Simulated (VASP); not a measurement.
# In2TeBr4 (P-3m1) in VASP: single point with PBE

Aim: the single point of In2TeBr4 with PBE.

Program: VASP 6.6.1. These are calculated values, not measurements. Logs are shortened: lines on timing, memory, paths and dates and some standing lists are left out, and cuts for length are marked.

## 1. The cell of the first run

Symmetry: P-3m1, No. 164, trigonal system. The conventional cell has a = 3.859 Å, b = 3.859 Å, c = 17.234 Å, α = 90.00°, β = 90.00°, γ = 120.00°. In (site symmetry 3m) has 6 Br at 2.94 Å and 6 In at 3.86 Å within 3.9 Å. Te (site symmetry -3m) has 6 Br at 3.74 Å and 6 Te at 3.86 Å and 2 In at 4.92 Å within 5.0 Å. Within 3.9 Å of Br (site symmetry 3m) lie 3 In at 2.94 Å and 7 Br at 3.83 to 3.86 Å. Br (site symmetry 3m) has 3 In at 2.94 Å and 3 Te at 3.74 Å and 7 Br at 3.83 to 3.86 Å within 3.9 Å.

The cell was generated, and may not be a known phase.

## 2. Single point, PBE

The input, INCAR:

```
SYSTEM = In2TeBr4
PREC = Accurate
ENCUT = 500
EDIFF = 1E-6
ISMEAR = 0
SIGMA = 0.15
LREAL = .FALSE.
LASPH = .TRUE.
NELM = 120
ALGO = Normal
ISIF = 2
LWAVE = .FALSE.
LCHARG = .TRUE.
GGA = PE
LELF = .TRUE.
LVHAR = .TRUE.
NBANDS = 39
GGA_COMPAT = .FALSE.
```

The input, KPOINTS:

```
Automatic mesh
0
G
  4 4 1
  0 0 0
```

The input, POSCAR:

```
In2TeBr4
1.0
    3.8590531426      0.0000000028      0.0000000000
   -1.9295265738      3.3420380547      0.0000000000
    0.0000000000      0.0000000000     17.2341011345
In Te Br
2 1 4
Direct
    0.0000000000      0.0000000000      0.2142990801
    0.0000000000      0.0000000000      0.7857009199
    0.0000000000      0.0000000000      0.5000000000
    0.3333333333      0.6666666667      0.8967653735
    0.6666666667      0.3333333333      0.1032346265
    0.6666666667      0.3333333333      0.3253759116
    0.3333333333      0.6666666667      0.6746240884
```

Potentials or basis: VASP PAW PBE potentials, release 64 (In_d, Te, Br).

On the command line:

```bash
$ cat potpaw_PBE.64/In_d/POTCAR potpaw_PBE.64/Te/POTCAR potpaw_PBE.64/Br/POTCAR > POTCAR
$ mpirun -np 1 vasp_std > vasp.out
```

OUTCAR:

```text
SYSTEM = In2TeBr4
   PREC = Accurate
   ENCUT = 500
   EDIFF = 1E-6
   ISMEAR = 0
   LREAL = .FALSE.
   LASPH = .TRUE.
   NELM = 120
   ISIF = 2
   GGA = PE

 ion  position               nearest neighbor table
   1  0.000  0.000  0.214-   5 2.94   5 2.94   5 2.94   6 2.94   6 2.94   6 2.94
   2  0.000  0.000  0.786-   4 2.94   4 2.94   4 2.94   7 2.94   7 2.94   7 2.94
   3  0.000  0.000  0.500-
   4  0.333  0.667  0.897-   2 2.94   2 2.94   2 2.94
   5  0.667  0.333  0.103-   1 2.94   1 2.94   1 2.94
   6  0.667  0.333  0.325-   1 2.94   1 2.94   1 2.94
   7  0.333  0.667  0.675-   2 2.94   2 2.94   2 2.94

  LATTYP: Found a hexagonal cell.
 ALAT       =     3.8590531426
 C/A-ratio  =     4.4658885218

  Lattice vectors:

 A1 = (   3.8590531426,   0.0000000028,   0.0000000000)
 A2 = (  -1.9295265738,   3.3420380547,   0.0000000000)
 A3 = (   0.0000000000,   0.0000000000,  17.2341011345)

Analysis of symmetry for initial positions (statically):
=====================================================================
 Subroutine PRICEL returns:
 Original cell was already a primitive cell.

 Routine SETGRP: Setting up the symmetry group for a
 hexagonal supercell.

 Subroutine GETGRP returns: Found 12 space group operations
 (whereof 12 operations were pure point group operations)
 out of a pool of 24 trial point group operations.

The static configuration has the point symmetry D_3d.

Analysis of symmetry for dynamics (positions and initial velocities):
=====================================================================
 Subroutine PRICEL returns:
 Original cell was already a primitive cell.

 Routine SETGRP: Setting up the symmetry group for a
 hexagonal supercell.

 Subroutine GETGRP returns: Found 12 space group operations
 (whereof 12 operations were pure point group operations)
 out of a pool of 24 trial point group operations.

The dynamic configuration has the point symmetry D_3d.

 Subroutine INISYM returns: Found 12 space group operations
 (whereof 12 operations are pure point group operations),
 and found     1 'primitive' translations

----------------------------------------------------------------------------------------

                                     Primitive cell

  volume of cell :     222.2700

  direct lattice vectors                    reciprocal lattice vectors
     3.859053143  0.000000003  0.000000000     0.259130922  0.149609308  0.000000000
    -1.929526574  3.342038055  0.000000000    -0.000000000  0.299218615  0.000000000
     0.000000000  0.000000000 17.234101135     0.000000000  0.000000000  0.058024494

  length of vectors
     3.859053143  3.859053143 17.234101135     0.299218615  0.299218615  0.058024494

  position of ions in fractional coordinates (direct lattice)
     0.000000000  0.000000000  0.214299080
     0.000000000  0.000000000  0.785700920
     0.000000000  0.000000000  0.500000000
     0.333333333  0.666666667  0.896765374
     0.666666667  0.333333333  0.103234626
     0.666666667  0.333333333  0.325375912
     0.333333333  0.666666667  0.674624088

  ion indices of the primitive-cell ions
   primitive index   ion index
                 1           1
                 2           2
                 3           3
                 4           4
                 5           5
                 6           6
                 7           7

----------------------------------------------------------------------------------------

 KPOINTS: Automatic mesh

Automatic generation of k-mesh.
 Grid dimensions read from file:
 generate k-points for:    4    4    1

 Generating k-lattice:

  Cartesian coordinates                     Fractional coordinates (reciprocal lattice)
     0.064782731  0.037402327  0.000000000     0.250000000  0.000000000  0.000000000
    -0.000000000  0.074804654  0.000000000     0.000000000  0.250000000  0.000000000
     0.000000000  0.000000000  0.058024494     0.000000000  0.000000000  1.000000000

  Length of vectors
     0.074804654  0.074804654  0.058024494

  Shift w.r.t. Gamma in fractional coordinates (k-lattice)
     0.000000000  0.000000000  0.000000000

 Subroutine IBZKPT returns following result:
 ===========================================

 Found      4 irreducible k-points:

 Following reciprocal coordinates:
            Coordinates               Weight
  0.000000  0.000000  0.000000      1.000000
  0.250000  0.000000  0.000000      6.000000
  0.500000  0.000000  0.000000      3.000000
  0.250000  0.250000  0.000000      6.000000
   k-points           NKPTS =      4   k-points in BZ     NKDIM =      4   number of bands    NBANDS=     39
   number of dos      NEDOS =    301   number of ions     NIONS =      7
   total plane-waves  NPLWV =  98784
   dimension x,y,z NGX =    28 NGY =   28 NGZ =  126
   dimension x,y,z NGXF=    56 NGYF=   56 NGZF=  252
   ions per type =               2   1   4
   NGX,Y,Z   is equivalent  to a cutoff of  12.06, 12.06, 12.15 a.u.
   NGXF,Y,Z  is equivalent  to a cutoff of  24.12, 24.12, 24.31 a.u.
 SYSTEM =  In2TeBr4
   PREC   = accura    normal or accurate (medium, high low for compatibility)
   ISTART =      0    job   : 0-new  1-cont  2-samecut
   ICHARG =      2    charge: 1-file 2-atom 10-const
   ISPIN  =      1    spin polarized calculation?
   LNONCOLLINEAR =      F non collinear calculations
   LSORBIT =      F    spin-orbit coupling
   LASPH  =      T    aspherical Exc in radial PAW
   ENCUT  =  500.0 eV  36.75 Ry    6.06 a.u.   7.04  7.04 31.42*2*pi/ulx,y,z
   NELM   =    120;   NELMIN=  2; NELMDL= -5     # of ELM steps
   EDIFF  = 0.1E-05   stopping-criterion for ELM
   LREAL  =      F    real-space projection
[... 7 lines left out ...]
   TEBEG  =    0.0;   TEEND  =   0.0 temperature during run
   PSTRESS=    0.0 pullay stress
   NELECT =      60.0000    total number of electrons
   NUPDOWN=      -1.0000    fix difference up-down
   EMIN   =  10.00;   EMAX   =-10.00  energy-range for DOS
   EFERMI =   0.00;   METHOD = LEGACY
   ISMEAR =     0;   SIGMA  =   0.15  broadening in eV -4-tet -1-fermi 0-gaus
   EFERMI_NEDOS =   21; number of points for ismear=-14 and -15
   IALGO  =     38    algorithm
   IMIX   =      4    mixing-type and parameters
     AMIX     =   0.40;   BMIX     =  1.00
     AMIX_MAG =   1.60;   BMIX_MAG =  1.00
  volume/ion in A,a.u.               =      31.75       214.28
  Fermi-wavevector in a.u.,A,eV,Ry     =   1.058031  1.999388 15.230759  1.119429
  Thomas-Fermi vector in A             =   2.193325
   LORBIT       =      0    0 simple, 1 ext, 2 COOP (PROOUT), +10 PAW based schemes
   GGA     = PE    functional components
   LHFCALC =     F    Hartree Fock is set to
   AEXX    =    0.0000 exact exchange contribution
   IVDW    =     0    specifies the selected vdW correction
   LEPSILON=     F    determine dielectric tensor
   LRPA    =     F    only Hartree local field effects (RPA)
 non-spin polarized calculation
 Gauss-broadening in eV      SIGMA  =   0.15
  energy-cutoff  :      500.00
  volume of cell :      222.27
 maximum number of plane-waves:      5667
   NGX = 15   NGY = 15   NGZ = 63

 number of electron      60.0000000 magnetization

 Free energy of the ion-electron system (eV)
  ---------------------------------------------------
  ext. energy  EPLUGINS =         0.00000000
  ---------------------------------------------------
  free energy    TOTEN  =       -16.94509125 eV

  energy without entropy =      -16.89336419  energy(sigma->0) =      -16.91922772

 E-fermi :   3.1459     XC(G=0):  -8.6424

 val. band max:        3.1224012636   @ k =   0.5000   0.0000   0.0000
 cond. band min:       3.3097046938   @ k =   0.2500   0.0000   0.0000
 fundamental gap:      0.1873034302
 Fermi energy:         3.1459008649

 k-point     1 :       0.0000    0.0000    0.0000
  band No.  band energies     occupation
      1     -12.4519      2.00000
      2     -12.4284      2.00000
      3     -12.1582      2.00000
      4     -12.0927      2.00000
      5     -11.4969      2.00000
      6     -11.4969      2.00000
[... 31 lines left out ...]
     38       8.6323      0.00000
     39       9.3472      0.00000

 k-point     2 :       0.2500    0.0000    0.0000
  band No.  band energies     occupation
      1     -12.3041      2.00000
      2     -12.2952      2.00000
      3     -12.1597      2.00000
      4     -12.1153      2.00000
      5     -11.4574      2.00000
      6     -11.4551      2.00000
[... 31 lines left out ...]
     38       8.4402      0.00000
     39       9.6261      0.00000

 k-point     3 :       0.5000    0.0000    0.0000
  band No.  band energies     occupation
      1     -12.2249      2.00000
      2     -12.2240      2.00000
      3     -12.1120      2.00000
      4     -12.0965      2.00000
      5     -11.4244      2.00000
      6     -11.4244      2.00000
[... 31 lines left out ...]
     38       8.0471      0.00000
     39       8.9222      0.00000

 k-point     4 :       0.2500    0.2500    0.0000
  band No.  band energies     occupation
      1     -12.2199      2.00000
      2     -12.2184      2.00000
      3     -12.1076      2.00000
      4     -12.0903      2.00000
      5     -11.4428      2.00000
      6     -11.4427      2.00000
[... 31 lines left out ...]
     38       8.4136      0.00000
     39      10.0890      0.00000

------------------------ aborting loop because EDIFF is reached ----------------------------------------

  FORCE on cell =-STRESS in cart. coord.  units (eV):
  Direction    XX          YY          ZZ          XY          YZ          ZX
  --------------------------------------------------------------------------------------
  -------------------------------------------------------------------------------------
  Total        0.0329460      0.0329460      0.8233143     -0.0000000     -0.0000000      0.0000000
  in kB        0.2374828      0.2374828      5.9346543     -0.0000000     -0.0000000      0.0000000
  external PRESSURE =       2.1365400 kB  Pullay stress =       0.0000000 kB

 VOLUME and BASIS-vectors are now :
 -----------------------------------------------------------------------------
  energy-cutoff  :      500.00
  volume of cell :      222.27
      direct lattice vectors                 reciprocal lattice vectors
     3.859053143  0.000000003  0.000000000     0.259130922  0.149609308  0.000000000
    -1.929526574  3.342038055  0.000000000    -0.000000000  0.299218615  0.000000000
     0.000000000  0.000000000 17.234101135     0.000000000  0.000000000  0.058024494

 POSITION                                       TOTAL-FORCE (eV/Angst)
 -----------------------------------------------------------------------------------
      0.00000      0.00000      3.69325         0.000000      0.000000     -0.034574
      0.00000      0.00000     13.54085         0.000000     -0.000000      0.034574
      0.00000      0.00000      8.61705         0.000000      0.000000      0.000000
     -0.00000      2.22803     15.45495        -0.000000      0.000000      0.009206
      1.92953      1.11401      1.77916         0.000000      0.000000     -0.009206
      1.92953      1.11401      5.60756         0.000000      0.000000      0.033334
     -0.00000      2.22803     11.62654        -0.000000     -0.000000     -0.033334
 -----------------------------------------------------------------------------------
    total drift:                                0.000000     -0.000000      0.000000

  FREE ENERGIE OF THE ION-ELECTRON SYSTEM (eV)
  ---------------------------------------------------
  free  energy   TOTEN  =       -16.9450912540 eV

  energy  without entropy=      -16.8933641897  energy(sigma->0) =      -16.91922772
```

Wall time 1.9 min (1 thread of Intel Xeon 8259CL, shared host); peak memory 0.31 GiB.

What came out:

- Free energy: -16.9451 eV
- Pressure: 0.2 GPa
- Largest force: 0.035 eV/Å
- Band gap on the k mesh: zero (bands 30 and 31 overlap by 0.60 eV)

Forces in eV/Å, atoms in the order of the input:
```
In   0.000  0.000 -0.035
In   0.000  0.000  0.035
Te   0.000  0.000  0.000
Br   0.000  0.000  0.009
Br   0.000  0.000 -0.009
Br   0.000  0.000  0.033
Br   0.000  0.000 -0.033
```

Levels at points of the mesh, in eV from the Fermi level:
```csv
k point,band 28,band 29,band 30,band 31,band 32,band 33
"(0.00, 0.00, 0.00)",-1.29,-0.61,0.51,1.47,1.47,3.15
"(0.50, 0.00, 0.00)",-2.21,-0.73,-0.49,-0.02,0.42,2.01
```

Caveat: the k points lie up to 0.47 Å⁻¹ apart, too coarse for converged energies and pressures of a metal; spin-orbit coupling is left out, which moves the levels of the heavy elements; this functional lacks dispersion, which binds layers or chains, so the pressure and a relaxed spacing across them are unreliable.

The gap in the log of VASP goes by the Fermi energy; the results here count the filled bands.